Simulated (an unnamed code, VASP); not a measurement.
# One calculation of W, two programs

File INCAR:

```
SYSTEM = W
ALGO = Fast ; EDIFF = 1E-6
ENCUT = 520 ; ISIF = 2
ISMEAR = 0 ; LASPH = .TRUE.
LCHARG = .FALSE. ; LREAL = .FALSE.
LWAVE = .FALSE. ; NBANDS = 21
NELM = 60 ; PREC = Accurate
SIGMA = 0.15
```

File KPOINTS:

```
k-points
0
G
  16 16 12
  0 0 0
```

Contents of POSCAR:

```
W
1.0
    0.0000000000     -1.9862702900     -1.9862702900
    0.0000000000      1.9862702900     -1.9862702900
    3.9725405800      0.0000000000      0.0000000000
W
2
Direct
    0.5203396286      0.4796603714      0.4828824908
   -0.0203396286      0.0203396286      0.0171175092
```

Input for the unnamed code:

```yaml
crystal:
  lattice:
    - [0.0, -1.98627029, -1.98627029]
    - [0.0, 1.98627029, -1.98627029]
    - [3.97254058, 0.0, 0.0]
  atoms:
    - { symbol: W, position: [0.5203396286, 0.4796603714, 0.4828824908] }
    - { symbol: W, position: [-0.0203396286, 0.0203396286, 0.0171175092] }
basis:
  ecutwfc: 420
kpoints:
  mp_grid: { grid: [16, 16, 12] }
hamiltonian:
  xc: lda
scf:
  occupations: { method: gaussian, width: 0.15 }
output:
  forces: true
  stress: true
  eigenvalues: true
```

Change from the starting cell: mode 4 frozen in at -0.081 Å and mode 6 at -0.068 Å (largest displacements).

Alike in both runs: task single point; functional LDA; k mesh 16 × 16 × 12; occupations gaussian, width 0.15 eV; no spin polarisation.

```csv
,VASP,unnamed code
version,VASP 6.6.1,unnamed code
potentials or method,"VASP PAW LDA potentials, release 64 (W_sv)","scalar-relativistic, plane waves, PAW"
plane-wave cutoff (eV),520,420
valence electrons in the cell,28,28
```

|  | VASP | unnamed code | unnamed code less VASP |
| --- | --- | --- | --- |
| gap on the k mesh at the Fermi level (eV) | none | none | - |
| pressure (GPa) | 6.1 | 4.1 | -1.96 |
| traceless stress, the component that is largest in VASP (GPa) | -4.62 | -4.65 | -0.027 |
| rms of the force components (eV/Å) | 1.130 | 1.100 | -0.0303 |

LDA's correlation is that of Perdew and Zunger in VASP and of Perdew and Wang (1992) in the unnamed code. Atom by atom the forces differ by 0.031 eV/Å (rms over components). A gap of «none» marks a metal or a gap that the smearing closes.

Neither program's run includes spin-orbit coupling.

Run times:

|  | unnamed code | VASP |
| --- | --- | --- |
| wall time | 5.4 s | not given |
| run on | 2 threads | 1 core |
| processor | Intel Xeon 6975P-C (Granite Rapids) | AMD EPYC 7R13 |
| launch command | `dft run input.yaml --threads 2 --pin off --max-ram 4096MiB --backend cpu --events-out ev --progress --plain --runs-dir out` | `mpirun -np 1 vasp_std > vasp.out` |

Each time is that of a single run on a shared host, so it is rough. A time includes anything else that the run computed. The unnamed code was a development build.
